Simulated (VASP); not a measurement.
# Si (P6_3/mmc) in VASP: a series of runs

Runs on Si. Level: PBEsol. Tasks: single point.

Program: VASP 6.6.1. These are calculated values, not measurements. Logs are shortened: lines on timing, memory, paths and dates and some standing lists are left out, and cuts for length are marked.

## 1. The cell of the first run

The structure is hexagonal, space group P6_3/mmc (No. 194). The conventional cell has a = 3.678 Å, b = 3.678 Å, c = 6.079 Å, α = 90.00°, β = 90.00°, γ = 120.00°. Si (site symmetry 3m) has 4 Si at 2.26 to 2.27 Å within 3.0 Å.

This isn't the form of Si at room conditions, which is diamond.

## 2. Single point, PBEsol (strain -0.040 along x and y, -0.040 along z)

INCAR

```
PREC = Accurate
ENCUT = 520
EDIFF = 1E-6
ISMEAR = 0
SIGMA = 0.03
LREAL = F
LASPH = T
NELM = 80
ALGO = Normal
ISIF = 2
LWAVE = F
LCHARG = F
GGA = PS
NBANDS = 16
```

KPOINTS

```
Automatic mesh
0
Gamma
  12 12 6
```

POSCAR

```
Si
1.0
    3.6780647621      0.0000000000      0.0000000000
   -1.8390323811      3.1852975207      0.0000000000
    0.0000000000      0.0000000000      6.0793171202
Si
4
Direct
    0.3333333333      0.6666666667      0.0630095000
    0.6666666667      0.3333333333      0.5630095000
    0.3333333333      0.6666666667      0.4369905000
    0.6666666667      0.3333333333      0.9369905000
```

Potentials or basis: VASP PAW PBE potentials, release 64 (Si).

Run with:

```
cat potpaw_PBE.64/Si/POTCAR > POTCAR
mpirun -np 1 vasp_std > vasp.out
```

OUTCAR:

```text
PREC = Accurate
   ENCUT = 520
   EDIFF = 1E-6
   ISMEAR = 0
   LREAL = F
   LASPH = T
   NELM = 80
   ISIF = 2
   GGA = PS

 ion  position               nearest neighbor table
   1  0.333  0.667  0.063-   4 2.26   4 2.26   4 2.26   3 2.27
   2  0.667  0.333  0.563-   3 2.26   3 2.26   3 2.26   4 2.27
   3  0.333  0.667  0.437-   2 2.26   2 2.26   2 2.26   1 2.27
   4  0.667  0.333  0.937-   1 2.26   1 2.26   1 2.26   2 2.27

  LATTYP: Found a hexagonal cell.
 ALAT       =     3.6780647621
 C/A-ratio  =     1.6528575524

  Lattice vectors:

 A1 = (   3.6780647621,   0.0000000000,   0.0000000000)
 A2 = (  -1.8390323811,   3.1852975207,   0.0000000000)
 A3 = (   0.0000000000,   0.0000000000,   6.0793171202)

Analysis of symmetry for initial positions (statically):
=====================================================================
 Subroutine PRICEL returns:
 Original cell was already a primitive cell.

 Routine SETGRP: Setting up the symmetry group for a
 hexagonal supercell.

 Subroutine GETGRP returns: Found 24 space group operations
 (whereof 12 operations were pure point group operations)
 out of a pool of 24 trial point group operations.

The static configuration has the point symmetry D_3d.
 The point group associated with its full space group is D_6h.

Analysis of symmetry for dynamics (positions and initial velocities):
=====================================================================
 Subroutine PRICEL returns:
 Original cell was already a primitive cell.

 Routine SETGRP: Setting up the symmetry group for a
 hexagonal supercell.

 Subroutine GETGRP returns: Found 24 space group operations
 (whereof 12 operations were pure point group operations)
 out of a pool of 24 trial point group operations.

The dynamic configuration has the point symmetry D_3d.
 The point group associated with its full space group is D_6h.

 Subroutine INISYM returns: Found 24 space group operations
 (whereof 12 operations are pure point group operations),
 and found     1 'primitive' translations

----------------------------------------------------------------------------------------

                                     Primitive cell

  volume of cell :      71.2236

  direct lattice vectors                    reciprocal lattice vectors
[... 91 lines left out ...]
   EDIFF  = 0.1E-05   stopping-criterion for ELM
   LREAL  =      F    real-space projection
   EDIFFG = 0.1E-04   stopping-criterion for IOM
   NSW    =      0    number of steps for IOM
   IBRION =     -1    ionic relax: 0-MD 1-quasi-New 2-CG
   NFREE  =      0    steps in history (QN), initial steepest desc. (CG)
   ISIF   =      2    stress and relaxation
   ISYM   =      2    0-nonsym 1-usesym 2-fastsym
   POTIM  = 0.5000    time-step for ionic-motion
   TEBEG  =    0.0;   TEEND  =   0.0 temperature during run
   PSTRESS=    0.0 pullay stress
   NELECT =      16.0000    total number of electrons
   NUPDOWN=      -1.0000    fix difference up-down
   EMIN   =  10.00;   EMAX   =-10.00  energy-range for DOS
   EFERMI =   0.00;   METHOD = LEGACY
   ISMEAR =     0;   SIGMA  =   0.03  broadening in eV -4-tet -1-fermi 0-gaus
   EFERMI_NEDOS =   21; number of points for ismear=-14 and -15
   IALGO  =     38    algorithm
   IMIX   =      4    mixing-type and parameters
     AMIX     =   0.40;   BMIX     =  1.00
     AMIX_MAG =   1.60;   BMIX_MAG =  1.00
  volume/ion in A,a.u.               =      17.81       120.16
  Fermi-wavevector in a.u.,A,eV,Ry     =   0.995192  1.880640 13.475300  0.990407
  Thomas-Fermi vector in A             =   2.127195
   LORBIT       =      0    0 simple, 1 ext, 2 COOP (PROOUT), +10 PAW based schemes
   GGA     = PS    functional components
   LHFCALC =     F    Hartree Fock is set to
   AEXX    =    0.0000 exact exchange contribution
   IVDW    =     0    specifies the selected vdW correction
   LEPSILON=     F    determine dielectric tensor
   LRPA    =     F    only Hartree local field effects (RPA)
 non-spin polarized calculation
 Gauss-broadening in eV      SIGMA  =   0.03
  energy-cutoff  :      520.00
  volume of cell :       71.22
 maximum number of plane-waves:      1941
 NGX is ok and might be reduce to    28
   NGX = 13   NGY = 13   NGZ = 23

 number of electron      16.0000001 magnetization

 Free energy of the ion-electron system (eV)
  ---------------------------------------------------
  ext. energy  EPLUGINS =         0.00000000
  ---------------------------------------------------
  free energy    TOTEN  =       -22.58575906 eV

  energy without entropy =      -22.58566470  energy(sigma->0) =      -22.58571188

 E-fermi :   7.3596     XC(G=0): -10.0058

 val. band max:        7.1901311631   @ k =   0.0833  -0.0000   0.0000
 cond. band min:       7.3632382008   @ k =   0.5000  -0.0000   0.0000
 fundamental gap:      0.1731070377
 Fermi energy:         7.3596254480

 k-point     1 :       0.0000    0.0000    0.0000
  band No.  band energies     occupation
      1      -5.8173      2.00000
      2      -3.1921      2.00000
      3      -0.6018      2.00000
      4       5.6384      2.00000
      5       5.6384      2.00000
      6       6.9300      2.00000
[... 433 lines left out ...]
      3      -0.0841      2.00000
      4       2.0171      2.00000
      5       2.4067      2.00000
      6       4.2762      2.00000
[... 8 lines left out ...]
     15      14.5411      0.00000
     16      14.9277      0.00000

 [... further k-points ...]

------------------------ aborting loop because EDIFF is reached ----------------------------------------

  FORCE on cell =-STRESS in cart. coord.  units (eV):
  Direction    XX          YY          ZZ          XY          YZ          ZX
  --------------------------------------------------------------------------------------
  -------------------------------------------------------------------------------------
  Total        6.3041609      6.3041609      6.4467787     -0.0000000      0.0000000      0.0000000
  in kB      141.8122338    141.8122338    145.0204236     -0.0000000      0.0000000      0.0000000
  external PRESSURE =     142.8816304 kB  Pullay stress =       0.0000000 kB

 VOLUME and BASIS-vectors are now :
 -----------------------------------------------------------------------------
  energy-cutoff  :      520.00
  volume of cell :       71.22
      direct lattice vectors                 reciprocal lattice vectors
     3.678064762  0.000000000  0.000000000     0.271882108  0.156971208  0.000000000
    -1.839032381  3.185297521  0.000000000     0.000000000  0.313942416  0.000000000
     0.000000000  0.000000000  6.079317120     0.000000000  0.000000000  0.164492159

 POSITION                                       TOTAL-FORCE (eV/Angst)
 -----------------------------------------------------------------------------------
     -0.00000      2.12353      0.38305         0.000000     -0.000000      0.053460
      1.83903      1.06177      3.42271        -0.000000      0.000000      0.053460
     -0.00000      2.12353      2.65660        -0.000000     -0.000000     -0.053460
      1.83903      1.06177      5.69626        -0.000000      0.000000     -0.053460
 -----------------------------------------------------------------------------------
    total drift:                               -0.000000      0.000000     -0.000000

  FREE ENERGIE OF THE ION-ELECTRON SYSTEM (eV)
  ---------------------------------------------------
  free  energy   TOTEN  =       -22.5857590555 eV

  energy  without entropy=      -22.5856647012  energy(sigma->0) =      -22.58571188
```

Wall time 26 s (1 thread of Intel Xeon 6975P-C (Granite Rapids), shared host); peak memory 0.21 GiB.

Results:

| Item | Value |
| --- | --- |
| Free energy | -22.5858 eV |
| Pressure | 14.3 GPa |
| Largest force | 0.053 eV/Å |
| Band gap on the k mesh | zero (filled and empty bands overlap) |

Forces on the atoms (eV/Å):
```
Si   0.000  0.000  0.053
Si   0.000  0.000  0.053
Si   0.000  0.000 -0.053
Si   0.000  0.000 -0.053
```

Stress tensor (GPa, compression positive):
```
14.18  0.00  0.00
 0.00 14.18  0.00
 0.00  0.00 14.50
```

Levels at points of the mesh, in eV from the Fermi level:
```tsv
k point	band 5	band 6	band 7	band 8	band 9	band 10	band 11	band 12
(0.00, 0.00, 0.00)	-1.72	-0.43	0.01	0.01	1.27	1.85	1.85	2.38
(0.50, 0.00, 0.00)	-5.32	-3.54	-3.47	-1.61	0.00	2.38	2.74	2.91
(0.00, 0.00, 0.50)	-1.06	-1.06	-1.06	-1.06	2.05	2.05	2.88	2.88
(0.50, 0.00, 0.50)	-2.76	-2.76	-2.74	-2.74	0.77	0.77	1.31	1.31
```

Caveat: the cell differs from its parent crystal (strain -0.040 along x and y, -0.040 along z); the cell stands under pressure; semilocal functionals underestimate gaps, so a narrow gap can read as zero; the PAW data sets were made with another functional, which shifts forces and pressure a little.

[end of part 1 of 2]
